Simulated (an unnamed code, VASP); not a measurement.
# Two plane-wave programs on SnO2

```
CELL_PARAMETERS angstrom
4.76844 0.00000 0.00000
0.00000 4.76844 0.00000
0.00000 0.00000 3.21240
ATOMIC_POSITIONS crystal
Sn 0.50000 0.50000 0.50000
Sn 0.00000 0.00000 0.00000
O 0.19375 0.80625 0.50000
O 0.80625 0.19375 0.50000
O 0.30625 0.30625 0.00000
O 0.69375 0.69375 0.00000
```

Alike in both runs: task single point; functional PBEsol; k mesh 6 × 6 × 8; occupations gaussian, width 0.02 eV; no spin polarisation.

|  | VASP | unnamed code |
| --- | --- | --- |
| version | VASP 6.6.1 | unnamed code |
| potentials or method | VASP PAW PBE potentials, release 64 (Sn_d, O) | scalar-relativistic, plane waves, PAW |
| plane-wave cutoff (eV) | 520 | 420 |
| valence electrons in the cell | 52 | 52 |

The unnamed code gave:

```
gap on the k mesh at the Fermi level (eV)                     : 0.92
least direct gap on the mesh (eV)                             : 0.92
pressure (GPa)                                                : 0.0
traceless stress, the component that is largest in VASP (GPa) : -0.03
rms of the force components (eV/Å)                            : 0.002
```

Task: Which values does VASP return?

Result: gap on the k mesh at the Fermi level (eV): 0.91; least direct gap on the mesh (eV): 0.91; pressure (GPa): 0.6; traceless stress, the component that is largest in VASP (GPa): 0.18; rms of the force components (eV/Å): 0.006.

VASP's potentials were made for PBE, not for PBEsol. Atom by atom the forces differ by 0.007 eV/Å (rms over components).

Run times:

|  | VASP | unnamed code |
| --- | --- | --- |
| wall time | not given | 17 s |
| run on | 1 core | 1 thread |
| processor | Intel Xeon 6975P-C (Granite Rapids) | Arm Neoverse N1 |
| launch command | `mpirun -np 1 vasp_std > vasp.out` | `dft run input.yaml --threads 1 --pin off --max-ram 2560MiB --backend cpu --events-out ev --progress --plain --runs-dir out` |

Each run was timed once on a shared host, so it is rough. A run may also have computed things that aren't shown. The unnamed code was a development build.
